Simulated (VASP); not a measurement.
A run of VASP 6.6.1 is set up as follows.

File INCAR:

```
PREC = Accurate
ENCUT = 520
EDIFF = 1E-7
ISMEAR = -1
SIGMA = 0.1
LREAL = F
LASPH = T
NELM = 60
ALGO = Normal
ISIF = 2
LWAVE = F
LCHARG = F
GGA = PE
IVDW = 12
NBANDS = 46
```

KPOINTS

```
Automatic mesh
0
Gamma
  2 2 1
```

File POSCAR:

```
Al2Cu
1.0
    5.7426620000      0.0000000000      0.0000000000
    0.0000000000      5.7021880000      0.0000000000
    0.0000000000      0.0000000000     16.3069960000
Al Cu
8 4
Direct
    0.5204380825      0.7540438863      0.1618323816
   -0.0604075253      1.0331998875      0.0728460349
    0.0494370033      0.7610938117      0.1917643201
    0.3079408121      0.2884156047      0.1370516066
   -0.0256849524      1.2575172899      0.2509597721
    0.5101466881      1.1460513052      0.3043049744
    0.8023108447      0.6510307973      0.3317165222
    0.0469991095      0.9931450875      0.3866499998
    0.0000000000      0.5000010522      0.0613233731
    0.4999946018      0.0000000000      0.0613233731
    0.2860171816      0.7201972296      0.3395413846
   -0.3023858970      0.3716117392      0.1870056263
```

Potentials or basis: VASP PAW PBE potentials, release 64 (Al, Cu).

The run is started by

```bash
$ cat potpaw_PBE.64/Al/POTCAR potpaw_PBE.64/Cu/POTCAR > POTCAR
$ mpirun -np 1 vasp_std > vasp.out
```

Task: What does it give for the largest force?

Result: 4.792 eV/Å.

Task: What does it give for the dispersion energy per atom?

Result: -0.219 eV.

Forces in eV/Å, atoms in the order of the input:
```
Al   0.476 -1.057  1.200
Al  -0.253  0.424 -0.242
Al   0.080 -0.447  0.492
Al  -0.259  0.582 -0.088
Al   3.446 -1.757  2.828
Al  -0.359 -0.195  0.325
Al  -1.079 -0.306 -0.101
Al  -0.298  1.324 -0.094
Cu  -0.225  0.018  0.741
Cu   0.172  0.880 -1.454
Cu   1.107 -0.852 -1.221
Cu  -2.810  1.385 -2.386
```

Caveat: the k points lie up to 0.55 Å⁻¹ apart, too coarse for converged energies and pressures of a metal; the atoms stand as in a frame of molecular dynamics; there is no dipole correction, which matters where the two faces differ.

The PBE+D3(BJ) single point behind this (12 atoms in its input) took 2.7 min (wall time) on one MPI rank of AMD EPYC 9R45 (Zen 5). The host was shared with other jobs.
